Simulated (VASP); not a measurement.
# Cd (P6_3/mmc) in VASP: relaxation of cell and atoms with PBE

Aim: the relaxation of cell and atoms of Cd with PBE.

Program: VASP 6.6.1. These are calculated values, not measurements. Logs are shortened: lines on timing, memory, paths and dates and some standing lists are left out, and cuts for length are marked.

**1. The cell of the first run**

The structure is hexagonal, space group P6_3/mmc (No. 194). The conventional cell has a = 2.979 Å, b = 2.979 Å, c = 5.618 Å, α = 90.00°, β = 90.00°, γ = 120.00°. Cd (site symmetry -6m2) has 12 Cd at 2.98 to 3.29 Å within 3.9 Å.

**2. Relaxation of cell and atoms, PBE**

INCAR

```
SYSTEM = Cd
PREC = Accurate
ENCUT = 500
EDIFF = 1E-7
ISMEAR = -1
SIGMA = 0.05
LREAL = .False.
LASPH = .True.
NELM = 120
ALGO = Normal
ISIF = 3
LWAVE = .False.
LCHARG = .False.
GGA = PE
IBRION = 2
NSW = 80
EDIFFG = -0.03
GGA_COMPAT = .False.
NELMIN = 4
```

KPOINTS

```
Automatic mesh
0
Gamma
  7 7 3
  0 0 0
```

POSCAR

```
Cd
1.0
    2.9788700000      0.0000000000      0.0000000000
   -1.4894350000      2.5797770000      0.0000000000
    0.0000000000      0.0000000000      5.6176500000
Cd
2
Direct
    0.3333333333      0.6666666667      0.2500000000
    0.6666666667      0.3333333333      0.7500000000
```

Potentials or basis: VASP PAW PBE potentials, release 64 (Cd).

Launch:

```bash
$ cat potpaw_PBE.64/Cd/POTCAR > POTCAR
$ mpirun -np 1 vasp_std > vasp.out
```

OUTCAR:

```text
SYSTEM = Cd
   PREC = Accurate
   ENCUT = 500
   EDIFF = 1E-7
   ISMEAR = -1
   LREAL = .False.
   LASPH = .True.
   NELM = 120
   ISIF = 3
   GGA = PE
   IBRION = 2
   NSW = 80
   EDIFFG = -0.03
   NELMIN = 4

 ion  position               nearest neighbor table
   1  0.333  0.667  0.250-   2 3.29   2 3.29   2 3.29   2 3.29   2 3.29   2 3.29
   2  0.667  0.333  0.750-   1 3.29   1 3.29   1 3.29   1 3.29   1 3.29   1 3.29

  LATTYP: Found a hexagonal cell.
 ALAT       =     2.9788700000
 C/A-ratio  =     1.8858325472

  Lattice vectors:

 A1 = (   2.9788700000,   0.0000000000,   0.0000000000)
 A2 = (  -1.4894350000,   2.5797770000,   0.0000000000)
 A3 = (   0.0000000000,   0.0000000000,   5.6176500000)

Analysis of symmetry for initial positions (statically):
=====================================================================
 Subroutine PRICEL returns:
 Original cell was already a primitive cell.

 Routine SETGRP: Setting up the symmetry group for a
 hexagonal supercell.

 Subroutine GETGRP returns: Found 24 space group operations
 (whereof 12 operations were pure point group operations)
 out of a pool of 24 trial point group operations.

The static configuration has the point symmetry D_3d.
 The point group associated with its full space group is D_6h.

Analysis of symmetry for dynamics (positions and initial velocities):
=====================================================================
 Subroutine PRICEL returns:
 Original cell was already a primitive cell.

 Routine SETGRP: Setting up the symmetry group for a
 hexagonal supercell.

 Subroutine GETGRP returns: Found 24 space group operations
 (whereof 12 operations were pure point group operations)
 out of a pool of 24 trial point group operations.

The dynamic configuration has the point symmetry D_3d.
 The point group associated with its full space group is D_6h.

 Subroutine INISYM returns: Found 24 space group operations
 (whereof 12 operations are pure point group operations),
 and found     1 'primitive' translations

----------------------------------------------------------------------------------------

                                     Primitive cell

  volume of cell :      43.1706

  direct lattice vectors                    reciprocal lattice vectors
     2.978870000  0.000000000  0.000000000     0.335697765  0.193815202  0.000000000
    -1.489435000  2.579777000  0.000000000     0.000000000  0.387630404  0.000000000
[... 65 lines left out ...]
   NGXF,Y,Z  is equivalent  to a cutoff of  26.79, 26.79, 24.86 a.u.
 SYSTEM =  Cd
   PREC   = accura    normal or accurate (medium, high low for compatibility)
   ISTART =      0    job   : 0-new  1-cont  2-samecut
   ICHARG =      2    charge: 1-file 2-atom 10-const
   ISPIN  =      1    spin polarized calculation?
   LNONCOLLINEAR =      F non collinear calculations
   LSORBIT =      F    spin-orbit coupling
   LASPH  =      T    aspherical Exc in radial PAW
   ENCUT  =  500.0 eV  36.75 Ry    6.06 a.u.   5.43  5.43 10.24*2*pi/ulx,y,z
   NELM   =    120;   NELMIN=  4; NELMDL= -5     # of ELM steps
   EDIFF  = 0.1E-06   stopping-criterion for ELM
   LREAL  =      F    real-space projection
   EDIFFG = -.3E-01   stopping-criterion for IOM
   NSW    =     80    number of steps for IOM
   IBRION =      2    ionic relax: 0-MD 1-quasi-New 2-CG
   NFREE  =      1    steps in history (QN), initial steepest desc. (CG)
   ISIF   =      3    stress and relaxation
   ISYM   =      2    0-nonsym 1-usesym 2-fastsym
   POTIM  = 0.5000    time-step for ionic-motion
   TEBEG  =    0.0;   TEEND  =   0.0 temperature during run
   PSTRESS=    0.0 pullay stress
   NELECT =      24.0000    total number of electrons
   NUPDOWN=      -1.0000    fix difference up-down
   EMIN   =  10.00;   EMAX   =-10.00  energy-range for DOS
   EFERMI =   0.00;   METHOD = LEGACY
   ISMEAR =    -1;   SIGMA  =   0.05  broadening in eV -4-tet -1-fermi 0-gaus
   EFERMI_NEDOS =   21; number of points for ismear=-14 and -15
   IALGO  =     38    algorithm
   IMIX   =      4    mixing-type and parameters
     AMIX     =   0.40;   BMIX     =  1.00
     AMIX_MAG =   1.60;   BMIX_MAG =  1.00
  volume/ion in A,a.u.               =      21.59       145.66
  Fermi-wavevector in a.u.,A,eV,Ry     =   1.346116  2.543790 24.654137  1.812028
  Thomas-Fermi vector in A             =   2.473974
   LORBIT       =      0    0 simple, 1 ext, 2 COOP (PROOUT), +10 PAW based schemes
   GGA     = PE    functional components
   LHFCALC =     F    Hartree Fock is set to
   AEXX    =    0.0000 exact exchange contribution
   IVDW    =     0    specifies the selected vdW correction
   LEPSILON=     F    determine dielectric tensor
   LRPA    =     F    only Hartree local field effects (RPA)
 conjugate gradient relaxation of ions
 non-spin polarized calculation
  energy-cutoff  :      500.00
  volume of cell :       43.17
 maximum number of plane-waves:      1113
 NGX is ok and might be reduce to    24

--------------------------------------- Ionic step        1  -------------------------------------------

 number of electron      23.9999993 magnetization

 Free energy of the ion-electron system (eV)
  ---------------------------------------------------
  ext. energy  EPLUGINS =         0.00000000
  ---------------------------------------------------
  free energy    TOTEN  =        -1.52307453 eV

  energy without entropy =       -1.51957376  energy(sigma->0) =       -1.52132414

------------------------ aborting loop because EDIFF is reached ----------------------------------------

  FORCE on cell =-STRESS in cart. coord.  units (eV):
  Direction    XX          YY          ZZ          XY          YZ          ZX
  --------------------------------------------------------------------------------------
  -------------------------------------------------------------------------------------
  Total        0.7899654      0.7899654      0.9686713      0.0000000     -0.0000000      0.0000000
  in kB       29.3177255     29.3177233     35.9499787      0.0000000     -0.0000000      0.0000000
  external PRESSURE =      31.5284758 kB  Pullay stress =       0.0000000 kB
[... 131 lines left out ...]
--------------------------------------- Ionic step        5  -------------------------------------------

 number of electron      23.9999997 magnetization

 Free energy of the ion-electron system (eV)
  ---------------------------------------------------
  ext. energy  EPLUGINS =         0.00000000
  ---------------------------------------------------
  free energy    TOTEN  =        -1.54983367 eV

  energy without entropy =       -1.54691882  energy(sigma->0) =       -1.54837625

 E-fermi :   2.4784     XC(G=0): -10.7067

 val. band max:        2.4042167654   @ k =   0.4286   0.0000   0.0000
 cond. band min:       2.6857137493   @ k =   0.2857   0.2857   0.3333
 fundamental gap:      0.2814969839
 Fermi energy:         2.4784429968

 k-point     1 :       0.0000    0.0000    0.0000
  band No.  band energies     occupation
      1      -7.1297      2.00000
      2      -6.9265      2.00000
      3      -6.5843      2.00000
      4      -6.5843      2.00000
      5      -6.5448      2.00000
      6      -6.5448      2.00000
[... 322 lines left out ...]
  FREE ENERGIE OF THE ION-ELECTRON SYSTEM (eV)
  ---------------------------------------------------
  free  energy   TOTEN  =        -1.5498336671 eV

  energy  without entropy=       -1.5469188241  energy(sigma->0) =       -1.54837625

 reached required accuracy - stopping structural energy minimisation
```

OSZICAR:

```text
N       E                     dE             d eps       ncg     rms          rms(c)
DAV:   1     0.161899023995E+03    0.16190E+03   -0.13098E+04   512   0.147E+03
DAV:   2     0.166460211282E+01   -0.16023E+03   -0.15722E+03   528   0.373E+02
DAV:   3    -0.162164517574E+01   -0.32862E+01   -0.32830E+01   632   0.624E+01
[... 41 lines left out ...]
DAV:   3    -0.154990689497E+01    0.19117E-02   -0.24145E-03   536   0.470E-01    0.810E-02
DAV:   4    -0.154983636035E+01    0.70535E-04   -0.32424E-04   584   0.194E-01    0.414E-02
DAV:   5    -0.154983522652E+01    0.11338E-05   -0.16400E-05   528   0.496E-02    0.150E-02
DAV:   6    -0.154983365313E+01    0.15734E-05   -0.48038E-06   544   0.287E-02    0.207E-03
DAV:   7    -0.154983366715E+01   -0.14019E-07   -0.27803E-08   296   0.162E-03
   5 F= -.15498337E+01 E0= -.15483762E+01  d E =-.237282E-02
```

Run time: 51 s. Hardware: 1 thread of Intel Xeon 8481C, shared host; peak memory 0.16 GiB.

Results:

* Free energy: -1.5498 eV
* Relaxed volume: 22.95 Å³/atom
* Relaxed cell: a = 3.019 Å, b = 3.019 Å, c = 5.814 Å, α = 90.00°, β = 90.00°, γ = 120.00°
* Space group after relaxing (to 0.1 Å): P6_3/mmc (No. 194)
* Energy gained by relaxing: 13.4 meV/atom
* Ionic steps: 5
* Pressure after relaxing: 0.0 GPa
* Band gap on the k mesh: zero (bands 12 and 13 overlap by 4.17 eV)

Step by step:
| step | energy change (eV) | largest force (eV/Å) | pressure (GPa) | volume (Å³) |
| --- | --- | --- | --- | --- |
| 1 | 0.0000 | 0.0000 | 3.15 | 43.17 |
| 2 | -0.0243 | 0.0000 | -0.18 | 45.88 |
| 3 | -0.0244 | 0.0000 | -0.07 | 45.77 |
| 4 | -0.0264 | 0.0000 | -0.06 | 45.85 |
| 5 | -0.0268 | 0.0000 | -0.05 | 45.90 |

Final structure:
```
CELL_PARAMETERS angstrom
3.01949 0.00000 0.00000
-1.50975 2.61496 0.00000
0.00000 0.00000 5.81379
ATOMIC_POSITIONS crystal
Cd 0.33333 0.66667 0.25000
Cd 0.66667 0.33333 0.75000
```

Levels at points of the mesh, in eV from the Fermi level:
```tsv
k point	band 8	band 9	band 10	band 11	band 12	band 13	band 14	band 15	band 16
(0.00, 0.00, 0.00)	-8.57	-8.37	-8.37	-8.37	-3.20	-2.76	9.75	13.86	14.45
```

Caveat: the k points lie up to 0.36 Å⁻¹ apart in the final cell, too coarse for converged energies and pressures of a metal.

The gap in the log of VASP goes by the Fermi energy; the results here count the filled bands.